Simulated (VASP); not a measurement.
# Zr2BeMo3 (P4mm) in VASP: further runs

The runs below take Zr2BeMo3 through single point, with PBE.

Everything below comes from runs of VASP 6.6.1. Logs are shortened: lines on timing, memory, paths and dates and some standing lists are left out, and cuts for length are marked.

## (1) The cell of the first run

The structure is tetragonal, space group P4mm (No. 99). The conventional cell has a = 4.057 Å, b = 4.057 Å, c = 6.486 Å, α = 90.00°, β = 90.00°, γ = 90.00°. Zr (site symmetry 2mm) has 2 Be at 2.83 Å and 4 Mo at 2.84 to 3.63 Å and 4 Zr at 2.87 Å within 3.7 Å. Within 3.5 Å of Be (site symmetry 4mm) lie 8 Mo at 2.62 to 2.87 Å and 4 Zr at 2.83 Å. Mo (site symmetry 2mm) has 6 Mo at 2.61 to 2.87 Å and 2 Be at 2.62 Å and 1 Zr at 2.85 Å within 3.4 Å. Within 3.4 Å of Mo (site symmetry 4mm) lie 4 Mo at 2.61 Å and 4 Zr at 2.84 Å and 4 Be at 2.87 Å.

The cell was generated, and may not be a known phase.

## (2) Single point, PBE

The input, INCAR:

```
PREC = Accurate ; ENCUT = 600
EDIFF = 1E-6 ; ISMEAR = 0
SIGMA = 0.2 ; LREAL = F
LASPH = T ; NELM = 120
ALGO = Normal ; ISIF = 2
LWAVE = F ; LCHARG = T
GGA = PE ; LELF = T
LVHAR = T ; NBANDS = 43
GGA_COMPAT = F
```

The input, KPOINTS:

```
Automatic mesh
0
Gamma
  4 4 3
```

The input, POSCAR:

```
Zr2BeMo3
1.0
    4.0574378312      0.0000000000      0.0000000000
    0.0000000000      4.0574378312      0.0000000000
    0.0000000000      0.0000000000      6.4856590586
Zr Be Mo
2 1 3
Direct
    0.5000000000      0.0000000000      0.8939758035
    0.0000000000      0.5000000000      0.8939758035
    0.5000000000      0.5000000000      0.5900165712
    0.5000000000      0.0000000000      0.3340396460
    0.0000000000      0.5000000000      0.3340396460
    0.0000000000      0.0000000000      0.5865826497
```

Potentials or basis: VASP PAW PBE potentials, release 64 (Zr_sv, Be, Mo_sv).

Command:

```
$ cat potpaw_PBE.64/Zr_sv/POTCAR potpaw_PBE.64/Be/POTCAR potpaw_PBE.64/Mo_sv/POTCAR > POTCAR
$ mpirun -np 1 vasp_std > vasp.out
```

OUTCAR:

```text
PREC = Accurate
   ENCUT = 600
   EDIFF = 1E-6
   ISMEAR = 0
   LREAL = F
   LASPH = T
   NELM = 120
   ISIF = 2
   GGA = PE

 ion  position               nearest neighbor table
   1  0.500  0.000  0.894-   3 2.83   3 2.83   6 2.84   6 2.84   4 2.85   2 2.87   2 2.87   2 2.87
                             2 2.87   4 3.63
   2  0.000  0.500  0.894-   3 2.83   3 2.83   6 2.84   6 2.84   5 2.85   1 2.87   1 2.87   1 2.87
                             1 2.87   5 3.63
   3  0.500  0.500  0.590-   4 2.62   5 2.62   4 2.62   5 2.62   1 2.83   1 2.83   2 2.83   2 2.83
                             6 2.87   6 2.87   6 2.87   6 2.87
   4  0.500  0.000  0.334-   6 2.61   6 2.61   3 2.62   3 2.62   1 2.85   5 2.87   5 2.87   5 2.87
                             5 2.87   1 3.63
   5  0.000  0.500  0.334-   6 2.61   6 2.61   3 2.62   3 2.62   2 2.85   4 2.87   4 2.87   4 2.87
                             4 2.87   2 3.63
   6  0.000  0.000  0.587-   4 2.61   5 2.61   5 2.61   4 2.61   2 2.84   1 2.84   1 2.84   2 2.84
                             3 2.87   3 2.87   3 2.87   3 2.87

  LATTYP: Found a simple tetragonal cell.
 ALAT       =     4.0574378312
 C/A-ratio  =     1.5984617210

  Lattice vectors:

 A1 = (   4.0574378312,   0.0000000000,   0.0000000000)
 A2 = (   0.0000000000,   4.0574378312,   0.0000000000)
 A3 = (   0.0000000000,   0.0000000000,   6.4856590586)

Analysis of symmetry for initial positions (statically):
=====================================================================
 Subroutine PRICEL returns:
 Original cell was already a primitive cell.

 Routine SETGRP: Setting up the symmetry group for a
 simple tetragonal supercell.

 Subroutine GETGRP returns: Found  8 space group operations
 (whereof  8 operations were pure point group operations)
 out of a pool of 16 trial point group operations.

The static configuration has the point symmetry C_4v.

Analysis of symmetry for dynamics (positions and initial velocities):
=====================================================================
 Subroutine PRICEL returns:
 Original cell was already a primitive cell.

 Routine SETGRP: Setting up the symmetry group for a
 simple tetragonal supercell.

 Subroutine GETGRP returns: Found  8 space group operations
 (whereof  8 operations were pure point group operations)
 out of a pool of 16 trial point group operations.

The dynamic configuration has the point symmetry C_4v.

 Subroutine INISYM returns: Found  8 space group operations
 (whereof  8 operations are pure point group operations),
 and found     1 'primitive' translations

----------------------------------------------------------------------------------------

                                     Primitive cell

  volume of cell :     106.7721

  direct lattice vectors                    reciprocal lattice vectors
     4.057437831  0.000000000  0.000000000     0.246460954  0.000000000  0.000000000
     0.000000000  4.057437831  0.000000000     0.000000000  0.246460954  0.000000000
     0.000000000  0.000000000  6.485659059     0.000000000  0.000000000  0.154186335

  length of vectors
     4.057437831  4.057437831  6.485659059     0.246460954  0.246460954  0.154186335

  position of ions in fractional coordinates (direct lattice)
     0.500000000  0.000000000  0.893975803
     0.000000000  0.500000000  0.893975803
     0.500000000  0.500000000  0.590016571
     0.500000000  0.000000000  0.334039646
     0.000000000  0.500000000  0.334039646
     0.000000000  0.000000000  0.586582650

  ion indices of the primitive-cell ions
   primitive index   ion index
                 1           1
                 2           2
                 3           3
                 4           4
                 5           5
                 6           6

----------------------------------------------------------------------------------------

 KPOINTS: Automatic mesh

Automatic generation of k-mesh.
 Grid dimensions read from file:
 generate k-points for:    4    4    3

 Generating k-lattice:

  Cartesian coordinates                     Fractional coordinates (reciprocal lattice)
     0.061615239  0.000000000  0.000000000     0.250000000  0.000000000  0.000000000
     0.000000000  0.061615239  0.000000000     0.000000000  0.250000000  0.000000000
     0.000000000  0.000000000  0.051395445     0.000000000  0.000000000  0.333333333

  Length of vectors
     0.061615239  0.061615239  0.051395445

  Shift w.r.t. Gamma in fractional coordinates (k-lattice)
     0.000000000  0.000000000  0.000000000

 Subroutine IBZKPT returns following result:
 ===========================================

 Found     12 irreducible k-points:

 Following reciprocal coordinates:
            Coordinates               Weight
  0.000000  0.000000  0.000000      1.000000
  0.250000  0.000000  0.000000      4.000000
  0.500000  0.000000  0.000000      2.000000
  0.250000  0.250000  0.000000      4.000000
  0.500000  0.250000  0.000000      4.000000
  0.500000  0.500000  0.000000      1.000000
  0.000000  0.000000  0.333333      2.000000
  0.250000  0.000000  0.333333      8.000000
  0.500000  0.000000  0.333333      4.000000
  0.250000  0.250000  0.333333      8.000000
  0.500000  0.250000  0.333333      8.000000
  0.500000  0.500000  0.333333      2.000000
   k-points           NKPTS =     12   k-points in BZ     NKDIM =     12   number of bands    NBANDS=     43
   number of dos      NEDOS =    301   number of ions     NIONS =      6
   total plane-waves  NPLWV =  55296
   dimension x,y,z NGX =    32 NGY =   32 NGZ =   54
   dimension x,y,z NGXF=    64 NGYF=   64 NGZF=  108
   ions per type =               2   1   3
   NGX,Y,Z   is equivalent  to a cutoff of  13.11, 13.11, 13.84 a.u.
   NGXF,Y,Z  is equivalent  to a cutoff of  26.22, 26.22, 27.68 a.u.
 SYSTEM =  unknown system
   PREC   = accura    normal or accurate (medium, high low for compatibility)
   ISTART =      0    job   : 0-new  1-cont  2-samecut
   ICHARG =      2    charge: 1-file 2-atom 10-const
   ISPIN  =      1    spin polarized calculation?
   LNONCOLLINEAR =      F non collinear calculations
   LSORBIT =      F    spin-orbit coupling
   LASPH  =      T    aspherical Exc in radial PAW
   ENCUT  =  600.0 eV  44.10 Ry    6.64 a.u.   8.10  8.10 12.95*2*pi/ulx,y,z
   NELM   =    120;   NELMIN=  2; NELMDL= -5     # of ELM steps
   EDIFF  = 0.1E-05   stopping-criterion for ELM
   LREAL  =      F    real-space projection
   EDIFFG = 0.1E-04   stopping-criterion for IOM
   NSW    =      0    number of steps for IOM
   IBRION =     -1    ionic relax: 0-MD 1-quasi-New 2-CG
   NFREE  =      0    steps in history (QN), initial steepest desc. (CG)
   ISIF   =      2    stress and relaxation
   ISYM   =      2    0-nonsym 1-usesym 2-fastsym
   POTIM  = 0.5000    time-step for ionic-motion
   TEBEG  =    0.0;   TEEND  =   0.0 temperature during run
   PSTRESS=    0.0 pullay stress
   NELECT =      68.0000    total number of electrons
   NUPDOWN=      -1.0000    fix difference up-down
   EMIN   =  10.00;   EMAX   =-10.00  energy-range for DOS
   EFERMI =   0.00;   METHOD = LEGACY
   ISMEAR =     0;   SIGMA  =   0.20  broadening in eV -4-tet -1-fermi 0-gaus
   EFERMI_NEDOS =   21; number of points for ismear=-14 and -15
   IALGO  =     38    algorithm
   IMIX   =      4    mixing-type and parameters
     AMIX     =   0.40;   BMIX     =  1.00
     AMIX_MAG =   1.60;   BMIX_MAG =  1.00
  volume/ion in A,a.u.               =      17.80       120.09
  Fermi-wavevector in a.u.,A,eV,Ry     =   1.408505  2.661689 26.992427  1.983887
  Thomas-Fermi vector in A             =   2.530656
   LORBIT       =      0    0 simple, 1 ext, 2 COOP (PROOUT), +10 PAW based schemes
   GGA     = PE    functional components
   LHFCALC =     F    Hartree Fock is set to
   AEXX    =    0.0000 exact exchange contribution
   IVDW    =     0    specifies the selected vdW correction
   LEPSILON=     F    determine dielectric tensor
   LRPA    =     F    only Hartree local field effects (RPA)
 non-spin polarized calculation
 Gauss-broadening in eV      SIGMA  =   0.20
  energy-cutoff  :      600.00
  volume of cell :      106.77
 maximum number of plane-waves:      3588
   NGX = 17   NGY = 17   NGZ = 25

 number of electron      68.0000005 magnetization

 Free energy of the ion-electron system (eV)
  ---------------------------------------------------
  ext. energy  EPLUGINS =         0.00000000
  ---------------------------------------------------
  free energy    TOTEN  =       -50.74297572 eV

  energy without entropy =      -50.58753288  energy(sigma->0) =      -50.66525430

 E-fermi :   9.5160     XC(G=0): -11.7836

 val. band max:        9.5144449628   @ k =   0.5000   0.2500   0.0000
 cond. band min:       9.5688709172   @ k =   0.5000   0.2500   0.3333
 fundamental gap:      0.0544259544
 Fermi energy:         9.5160386209

 k-point     1 :       0.0000    0.0000    0.0000
  band No.  band energies     occupation
      1     -51.3396      2.00000
      2     -51.1592      2.00000
      3     -50.9638      2.00000
      4     -39.0248      2.00000
      5     -38.6972      2.00000
      6     -25.7893      2.00000
[... 35 lines left out ...]
     42      12.6554      0.00000
     43      12.7440      0.00000

 k-point     2 :       0.2500    0.0000    0.0000
  band No.  band energies     occupation
      1     -51.3108      2.00000
      2     -51.1790      2.00000
      3     -50.9727      2.00000
      4     -38.9771      2.00000
      5     -38.7454      2.00000
      6     -25.7557      2.00000
[... 35 lines left out ...]
     42      12.3204      0.00000
     43      12.4115      0.00000

 k-point     3 :       0.5000    0.0000    0.0000
  band No.  band energies     occupation
      1     -51.2587      2.00000
      2     -51.2227      2.00000
      3     -50.9813      2.00000
      4     -38.8617      2.00000
      5     -38.8613      2.00000
      6     -25.6993      2.00000
[... 367 lines left out ...]
      6     -25.8984      2.00000
[... 35 lines left out ...]
     42      11.8064      0.00000
     43      12.1223      0.00000

 k-point    12 :       0.5000    0.5000    0.3333
  band No.  band energies     occupation
      1     -51.2220      2.00000
      2     -51.2220      2.00000
      3     -51.0177      2.00000
      4     -38.8585      2.00000
      5     -38.8585      2.00000
      6     -25.9963      2.00000
[... 35 lines left out ...]
     42      11.7597      0.00000
     43      12.0597      0.00000

------------------------ aborting loop because EDIFF is reached ----------------------------------------

  FORCE on cell =-STRESS in cart. coord.  units (eV):
  Direction    XX          YY          ZZ          XY          YZ          ZX
  --------------------------------------------------------------------------------------
  -------------------------------------------------------------------------------------
  Total        0.1752877      0.1752877      0.5137891      0.0000000      0.0000000      0.0000000
  in kB        2.6302933      2.6302933      7.7097017      0.0000000      0.0000000      0.0000000
  external PRESSURE =       4.3234294 kB  Pullay stress =       0.0000000 kB

 VOLUME and BASIS-vectors are now :
 -----------------------------------------------------------------------------
  energy-cutoff  :      600.00
  volume of cell :      106.77
      direct lattice vectors                 reciprocal lattice vectors
     4.057437831  0.000000000  0.000000000     0.246460954  0.000000000  0.000000000
     0.000000000  4.057437831  0.000000000     0.000000000  0.246460954  0.000000000
     0.000000000  0.000000000  6.485659059     0.000000000  0.000000000  0.154186335

 POSITION                                       TOTAL-FORCE (eV/Angst)
 -----------------------------------------------------------------------------------
      2.02872      0.00000      5.79802        -0.000000     -0.000000      0.016892
      0.00000      2.02872      5.79802         0.000000     -0.000000      0.016892
      2.02872      2.02872      3.82665        -0.000000      0.000000      0.015708
      2.02872      0.00000      2.16647        -0.000000     -0.000000     -0.024913
      0.00000      2.02872      2.16647        -0.000000     -0.000000     -0.024913
      0.00000      0.00000      3.80438         0.000000     -0.000000      0.000334
 -----------------------------------------------------------------------------------
    total drift:                                0.000000      0.000000      0.000120

  FREE ENERGIE OF THE ION-ELECTRON SYSTEM (eV)
  ---------------------------------------------------
  free  energy   TOTEN  =       -50.7429757152 eV

  energy  without entropy=      -50.5875328769  energy(sigma->0) =      -50.66525430
```

Run time: 1.7 min. Hardware: 1 thread of Intel Xeon 8481C, shared host; peak memory 0.25 GiB.

Results:

- Free energy: -50.7430 eV
- Pressure: 0.4 GPa
- Largest force: 0.025 eV/Å
- Band gap on the k mesh: zero (bands 34 and 35 overlap by 0.99 eV)

Forces on the atoms (eV/Å):
```
Zr   0.000  0.000  0.017
Zr   0.000  0.000  0.017
Be   0.000  0.000  0.016
Mo   0.000  0.000 -0.025
Mo   0.000  0.000 -0.025
Mo   0.000  0.000  0.000
```

Levels at points of the mesh, in eV from the Fermi level:
| k point | band 31 | band 32 | band 33 | band 34 | band 35 | band 36 | band 37 | band 38 |
| --- | --- | --- | --- | --- | --- | --- | --- | --- |
| (0.00, 0.00, 0.00) | -1.95 | -1.58 | -1.31 | 0.81 | 0.83 | 0.83 | 1.57 | 2.31 |
| (0.50, 0.00, 0.00) | -0.72 | -0.68 | -0.67 | -0.04 | -0.01 | 0.62 | 0.74 | 0.97 |
| (0.50, 0.50, 0.00) | -1.26 | -1.25 | -0.18 | -0.18 | 0.07 | 1.21 | 1.37 | 1.37 |

Caveat: the k points lie up to 0.39 Å⁻¹ apart, too coarse for converged energies and pressures of a metal.

(Continued in part 2 of 2.)

The gap in the log of VASP goes by the Fermi energy; the results here count the filled bands.